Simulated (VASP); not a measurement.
# SiC (R3m) in VASP: single point with HSE06

Aim: the single point of SiC with HSE06.

Everything below comes from runs of VASP 6.6.1. Logs are shortened: lines on timing, memory, paths and dates and some standing lists are left out, and cuts for length are marked.

### 1 The cell of the first run

It takes space group R3m (No. 160, trigonal). Conventional cell: a = 3.173 Å, b = 3.173 Å, c = 7.506 Å, α = 90.00°, β = 90.00°, γ = 120.00°. Si (site symmetry 3m) has 4 C at 1.89 to 1.93 Å within 2.5 Å. Within 2.5 Å of C (site symmetry 3m) lie 4 Si at 1.89 to 1.93 Å.

### 2 Single point, HSE06 (epitaxial 111 strain +3.0%)

The input, POSCAR:

```
SiC
1.0
   -0.0509911692      2.1924027524      2.1924027524
    2.1924027524     -0.0509911692      2.1924027524
    2.1924027524      2.1924027524     -0.0509911692
Si C
1 1
Direct
   -0.0008577277     -0.0008577277     -0.0008577277
    0.2508577277      0.2508577277      0.2508577277
```

The input, INCAR.step1:

```
SYSTEM = SiC
PREC     = Accurate       ! precision mode
ENCUT    = 520            ! plane-wave cutoff, eV
EDIFF    = 1E-5           ! SCF threshold, eV
ISMEAR   = 0              ! smearing method
SIGMA    = 0.01           ! smearing width, eV
LREAL    = .FALSE.        ! projectors in reciprocal space
LASPH    = .TRUE.         ! aspherical terms in the spheres
NELM     = 60             ! most SCF steps
ALGO     = Normal         ! electronic algorithm
ISIF     = 2              ! what is computed and relaxed
LWAVE    = .TRUE.         ! write WAVECAR
GGA      = PE             ! functional
NBANDS   = 11             ! bands
```

The input, INCAR.step2:

```
SYSTEM = SiC
PREC     = Accurate       ! precision mode
ENCUT    = 520            ! plane-wave cutoff, eV
EDIFF    = 1E-6           ! SCF threshold, eV
ISMEAR   = 0              ! smearing method
SIGMA    = 0.01           ! smearing width, eV
LREAL    = .FALSE.        ! projectors in reciprocal space
LASPH    = .TRUE.         ! aspherical terms in the spheres
NELM     = 60             ! most SCF steps
ALGO     = Normal         ! electronic algorithm
ISIF     = 2              ! what is computed and relaxed
LWAVE    = .FALSE.        ! write WAVECAR
LCHARG   = .TRUE.         ! write CHGCAR
GGA      = PE             ! functional
LHFCALC  = .TRUE.         ! exact exchange
HFSCREEN = 0.2079         ! screening, 1/A
PRECFOCK = Normal       
LELF     = .TRUE.         ! ELF
LVHAR    = .TRUE.       
ISTART   = 1            
NBANDS   = 11             ! bands
```

The input, KPOINTS:

```
regular mesh
0
G
  8 8 8
  0 0 0
```

Potentials or basis: VASP PAW PBE potentials, release 64 (Si, C).

Command:

```
cat potpaw_PBE.64/Si/POTCAR potpaw_PBE.64/C/POTCAR > POTCAR
cp INCAR.step1 INCAR
mpirun -np 1 vasp_std > vasp.out
cp INCAR.step2 INCAR
mpirun -np 1 vasp_std > vasp.out
```

OUTCAR:

```text
SYSTEM = SiC
   PREC = Accurate
   ENCUT = 520
   EDIFF = 1E-6
   ISMEAR = 0
   LREAL = .FALSE.
   LASPH = .TRUE.
   NELM = 60
   ISIF = 2
   GGA = PE
   LHFCALC = .TRUE.
   HFSCREEN = 0.2079
   PRECFOCK = Normal
   ISTART = 1

 ion  position               nearest neighbor table
   1  0.999  0.999  0.999-   2 1.89   2 1.93   2 1.93   2 1.93
   2  0.251  0.251  0.251-   1 1.89   1 1.93   1 1.93   1 1.93

  LATTYP: Found a trigonal (rhomboedric) cell.
 ALAT       =     3.1009449780
 COS(alpha) =     0.4766129691

  Lattice vectors:

 A1 = (  -0.0509911692,   2.1924027524,   2.1924027524)
 A2 = (   2.1924027524,  -0.0509911692,   2.1924027524)
 A3 = (   2.1924027524,   2.1924027524,  -0.0509911692)

Analysis of symmetry for initial positions (statically):
=====================================================================
 Subroutine PRICEL returns:
 Original cell was already a primitive cell.

 Routine SETGRP: Setting up the symmetry group for a
 trigonal (rhombohedral) supercell.

 Subroutine GETGRP returns: Found  6 space group operations
 (whereof  6 operations were pure point group operations)
 out of a pool of 12 trial point group operations.

The static configuration has the point symmetry C_3v.

Analysis of symmetry for dynamics (positions and initial velocities):
=====================================================================
 Subroutine PRICEL returns:
 Original cell was already a primitive cell.

 Routine SETGRP: Setting up the symmetry group for a
 trigonal (rhombohedral) supercell.

 Subroutine GETGRP returns: Found  6 space group operations
 (whereof  6 operations were pure point group operations)
 out of a pool of 12 trial point group operations.

The dynamic configuration has the point symmetry C_3v.

 Subroutine INISYM returns: Found  6 space group operations
 (whereof  6 operations are pure point group operations),
 and found     1 'primitive' translations

----------------------------------------------------------------------------------------

                                     Primitive cell

  volume of cell :      21.8113

  direct lattice vectors                    reciprocal lattice vectors
    -0.050991169  2.192402752  2.192402752    -0.220254255  0.225498936  0.225498936
     2.192402752 -0.050991169  2.192402752     0.225498936 -0.220254255  0.225498936
     2.192402752  2.192402752 -0.050991169     0.225498936  0.225498936 -0.220254255

  length of vectors
     3.100944978  3.100944978  3.100944978     0.387571255  0.387571255  0.387571255

  position of ions in fractional coordinates (direct lattice)
     0.999142272  0.999142272  0.999142272
     0.250857728  0.250857728  0.250857728

  ion indices of the primitive-cell ions
   primitive index   ion index
                 1           1
                 2           2

----------------------------------------------------------------------------------------

 KPOINTS: regular mesh

Automatic generation of k-mesh.
 Grid dimensions read from file:
 generate k-points for:    8    8    8

 Generating k-lattice:

  Cartesian coordinates                     Fractional coordinates (reciprocal lattice)
    -0.027531782  0.028187367  0.028187367     0.125000000  0.000000000  0.000000000
     0.028187367 -0.027531782  0.028187367     0.000000000  0.125000000  0.000000000
     0.028187367  0.028187367 -0.027531782     0.000000000  0.000000000  0.125000000

  Length of vectors
     0.048446407  0.048446407  0.048446407

  Shift w.r.t. Gamma in fractional coordinates (k-lattice)
     0.000000000  0.000000000  0.000000000

 Subroutine IBZKPT returns following result:
 ===========================================

 Found     65 irreducible k-points:

 Following reciprocal coordinates:
            Coordinates               Weight
  0.000000  0.000000  0.000000      1.000000
  0.125000  0.000000  0.000000      6.000000
  0.250000  0.000000  0.000000      6.000000
  0.375000 -0.000000 -0.000000      6.000000
  0.500000  0.000000  0.000000      3.000000
  0.125000  0.125000  0.000000      6.000000
[... 16 lines left out ...]
  0.250000  0.125000  0.125000      6.000000
  0.375000  0.125000  0.125000      6.000000
 [... further k-points ...]
   k-points           NKPTS =     65   k-points in BZ     NKDIM =    512   number of bands    NBANDS=     11
   number of dos      NEDOS =    301   number of ions     NIONS =      2
   total plane-waves  NPLWV =  13824
   dimension x,y,z NGX =    24 NGY =   24 NGZ =   24
   dimension x,y,z NGXF=    48 NGYF=   48 NGZF=   48
   ions per type =               1   1
   NGX,Y,Z   is equivalent  to a cutoff of  12.87, 12.87, 12.87 a.u.
   NGXF,Y,Z  is equivalent  to a cutoff of  25.73, 25.73, 25.73 a.u.
 SYSTEM =  SiC
   PREC   = accura    normal or accurate (medium, high low for compatibility)
   ISTART =      1    job   : 0-new  1-cont  2-samecut
   ICHARG =      0    charge: 1-file 2-atom 10-const
   ISPIN  =      1    spin polarized calculation?
   LNONCOLLINEAR =      F non collinear calculations
   LSORBIT =      F    spin-orbit coupling
   LASPH  =      T    aspherical Exc in radial PAW
   ENCUT  =  520.0 eV  38.22 Ry    6.18 a.u.   5.77  5.77  5.77*2*pi/ulx,y,z
   NELM   =     60;   NELMIN=  2; NELMDL=  0     # of ELM steps
   EDIFF  = 0.1E-05   stopping-criterion for ELM
   LREAL  =      F    real-space projection
   EDIFFG = 0.1E-04   stopping-criterion for IOM
   NSW    =      0    number of steps for IOM
   IBRION =     -1    ionic relax: 0-MD 1-quasi-New 2-CG
   NFREE  =      0    steps in history (QN), initial steepest desc. (CG)
   ISIF   =      2    stress and relaxation
   ISYM   =      3    0-nonsym 1-usesym 2-fastsym
   POTIM  = 0.5000    time-step for ionic-motion
   TEBEG  =    0.0;   TEEND  =   0.0 temperature during run
   PSTRESS=    0.0 pullay stress
   NELECT =       8.0000    total number of electrons
   NUPDOWN=      -1.0000    fix difference up-down
   EMIN   =  10.00;   EMAX   =-10.00  energy-range for DOS
   EFERMI =   0.00;   METHOD = LEGACY
   ISMEAR =     0;   SIGMA  =   0.01  broadening in eV -4-tet -1-fermi 0-gaus
   EFERMI_NEDOS =   21; number of points for ismear=-14 and -15
   IALGO  =     38    algorithm
   IMIX   =      1    mixing-type and parameters
     AMIX     =   0.40;   BMIX     =  1.00
     AMIX_MAG =   1.60;   BMIX_MAG =  1.00
  volume/ion in A,a.u.               =      10.91        73.59
  Fermi-wavevector in a.u.,A,eV,Ry     =   1.171865  2.214504 18.684450  1.373268
  Thomas-Fermi vector in A             =   2.308303
   LORBIT       =      0    0 simple, 1 ext, 2 COOP (PROOUT), +10 PAW based schemes
   GGA     = PE    functional components
   LHFCALC =     T    Hartree Fock is set to
   PRECFOCK=normal    Normal, Fast or Accurate (Low or Medium for compatibility)
   ENCUT4O =  -1.0   cutoff for four orbital integrals eV
   NKREDX  =     1    reduce k-point grid by
   NKREDY  =     1    reduce k-point grid by
   NKREDZ  =     1    reduce k-point grid by
   AEXX    =    0.2500 exact exchange contribution
   HFSCREEN=    0.2079 screening length (either q_TF or 0.3 A-1)
   HFSCREENC=   0.2079 screening length for correlation (either q_TF or 0.3 A-1)
   ENCUTFOCK=  -1.0 apply spherical cutoff to Coloumb kernel
   IVDW    =     0    specifies the selected vdW correction
   LEPSILON=     F    determine dielectric tensor
   LRPA    =     F    only Hartree local field effects (RPA)
 non-spin polarized calculation
 Gauss-broadening in eV      SIGMA  =   0.01
  energy-cutoff  :      520.00
  volume of cell :       21.81
 maximum number of plane-waves:       596
  NGX = 18; NGY = 18; NGZ = 18

 number of electron       8.0000000 magnetization

 Free energy of the ion-electron system (eV)
  ---------------------------------------------------
  ext. energy  EPLUGINS =         0.00000000
  ---------------------------------------------------
  free energy    TOTEN  =       -17.34628198 eV

  energy without entropy =      -17.34628198  energy(sigma->0) =      -17.34628198

 E-fermi :   7.1911     XC(G=0):  -9.1821

 val. band max:        7.0976095632   @ k =   0.0000   0.0000   0.0000
 cond. band min:       9.1620581419   @ k =   0.5000   0.5000   0.0000
 fundamental gap:      2.0644485787
 Fermi energy:         7.1910974151

 k-point     1 :       0.0000    0.0000    0.0000
  band No.  band energies     occupation
      1      -9.6316      2.00000
      2       6.8463      2.00000
      3       6.8463      2.00000
      4       7.0976      2.00000
      5      13.5999      0.00000
      6      14.8795      0.00000
      7      14.8795      0.00000
      8      15.8479      0.00000
      9      22.6770      0.00000
     10      22.6770      0.00000
     11      24.0590      0.00000

 k-point     2 :       0.1250    0.0000    0.0000
  band No.  band energies     occupation
      1      -9.3195      2.00000
      2       5.2482      2.00000
      3       6.6523      2.00000
      4       6.8547      2.00000
      5      14.0863      0.00000
      6      15.2593      0.00000
      7      15.3701      0.00000
      8      16.1346      0.00000
      9      21.3424      0.00000
     10      21.5951      0.00000
     11      24.0551      0.00000

 k-point     3 :       0.2500    0.0000    0.0000
  band No.  band energies     occupation
      1      -8.4098      2.00000
      2       2.2320      2.00000
      3       6.2574      2.00000
      4       6.4075      2.00000
      5      13.7427      0.00000
      6      15.6410      0.00000
      7      16.0705      0.00000
      8      17.3066      0.00000
      9      20.9726      0.00000
     10      21.5808      0.00000
     11      23.1232      0.00000
[... 267 lines left out ...]
 k-point    23 :       0.2500    0.1250    0.1250
  band No.  band energies     occupation
      1      -8.7698      2.00000
      2       4.0354      2.00000
      3       5.4520      2.00000
      4       6.6807      2.00000
      5      14.4517      0.00000
      6      15.1013      0.00000
      7      15.4304      0.00000
      8      17.0058      0.00000
      9      19.5725      0.00000
     10      21.8417      0.00000
     11      25.6845      0.00000

 k-point    24 :       0.3750    0.1250    0.1250
  band No.  band energies     occupation
      1      -7.6796      2.00000
      2       1.2904      2.00000
      3       4.7427      2.00000
      4       6.2695      2.00000
      5      14.3674      0.00000
      6      15.3505      0.00000
      7      15.8012      0.00000
      8      17.4039      0.00000
      9      19.7454      0.00000
     10      23.2481      0.00000
     11      25.8022      0.00000

 [... further k-points ...]

------------------------ aborting loop because EDIFF is reached ----------------------------------------

  FORCE on cell =-STRESS in cart. coord.  units (eV):
  Direction    XX          YY          ZZ          XY          YZ          ZX
  --------------------------------------------------------------------------------------
  -------------------------------------------------------------------------------------
  Total       -1.6845315     -1.6845315     -1.6845315      0.7369887      0.7369887      0.7369887
  in kB     -123.7394923   -123.7394923   -123.7394923     54.1364849     54.1364849     54.1364849
  external PRESSURE =    -123.7394923 kB  Pullay stress =       0.0000000 kB

 VOLUME and BASIS-vectors are now :
 -----------------------------------------------------------------------------
  energy-cutoff  :      520.00
  volume of cell :       21.81
      direct lattice vectors                 reciprocal lattice vectors
    -0.050991169  2.192402752  2.192402752    -0.220254255  0.225498936  0.225498936
     2.192402752 -0.050991169  2.192402752     0.225498936 -0.220254255  0.225498936
     2.192402752  2.192402752 -0.050991169     0.225498936  0.225498936 -0.220254255

 POSITION                                       TOTAL-FORCE (eV/Angst)
 -----------------------------------------------------------------------------------
      4.33010      4.33010      4.33010        -0.008250     -0.008250     -0.008250
      1.08717      1.08717      1.08717         0.008250      0.008250      0.008250
 -----------------------------------------------------------------------------------
    total drift:                                0.000036      0.000036      0.000035

  FREE ENERGIE OF THE ION-ELECTRON SYSTEM (eV)
  ---------------------------------------------------
  free  energy   TOTEN  =       -17.3462819760 eV

  energy  without entropy=      -17.3462819760  energy(sigma->0) =      -17.34628198
```

It took 65 min on 1 thread of Oxide Virtual Turin-like, shared host; peak memory 0.23 GiB.

Results:

* Free energy: -17.3463 eV
* Pressure: -12.4 GPa
* Largest force: 0.014 eV/Å
* Band gap on the k mesh: 2.06 eV (least direct gap 5.42 eV)

Forces on the atoms (eV/Å):
```
Si  -0.008 -0.008 -0.008
C    0.008  0.008  0.008
```

Caveat: the cell differs from its parent crystal (epitaxial 111 strain +3.0%); the cell stands under tension; the PAW data sets were made with another functional, which shifts forces and pressure a little. A k mesh can miss the band edges.
